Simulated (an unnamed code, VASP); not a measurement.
**Two plane-wave programs on C**

```
CELL_PARAMETERS angstrom
0.00000 2.18959 3.48623
1.26483 0.00000 3.48623
1.26483 2.18959 0.00000
ATOMIC_POSITIONS crystal
C 0.17548 0.82452 0.17548
C 0.82452 0.17548 0.82452
```

Alike in both runs: task single point; functional PBE; dispersion D3(BJ); k mesh 16 × 16 × 16; occupations gaussian, width 0.03 eV; no spin polarisation.

|  | VASP | unnamed code |
| --- | --- | --- |
| version | VASP 6.6.1 | unnamed code |
| potentials or method | VASP PAW PBE potentials, release 64 (C) | scalar-relativistic, plane waves, PAW |
| plane-wave cutoff (eV) | 520 | 520 |
| valence electrons in the cell | 8 | 8 |

The unnamed code gave:

- gap on the k mesh at the Fermi level (eV): none
- pressure (GPa): -17.2
- traceless stress, the component that is largest in VASP (GPa): 16.62
- rms of the force components (eV/Å): 1.786

Task: What did VASP give for the same quantities?

Result: gap on the k mesh at the Fermi level (eV): none; pressure (GPa): -16.8; traceless stress, the component that is largest in VASP (GPa): 16.21; rms of the force components (eV/Å): 1.794.

Atom by atom the forces differ by 0.008 eV/Å (rms over components). A gap of «none» marks a metal or a gap that the smearing closes.

Cost of the runs:

- unnamed code: 2.9 s of wall time on 1 thread of an AMD EPYC 9R45 (Zen 5), started by `dft run input.yaml --threads 1 --pin off --max-ram 2048MiB --backend cpu --events-out ev --progress --plain --runs-dir out`.

Each run was timed once on a shared host, so it is rough. A time includes anything else that the run computed. The unnamed code was a development build.
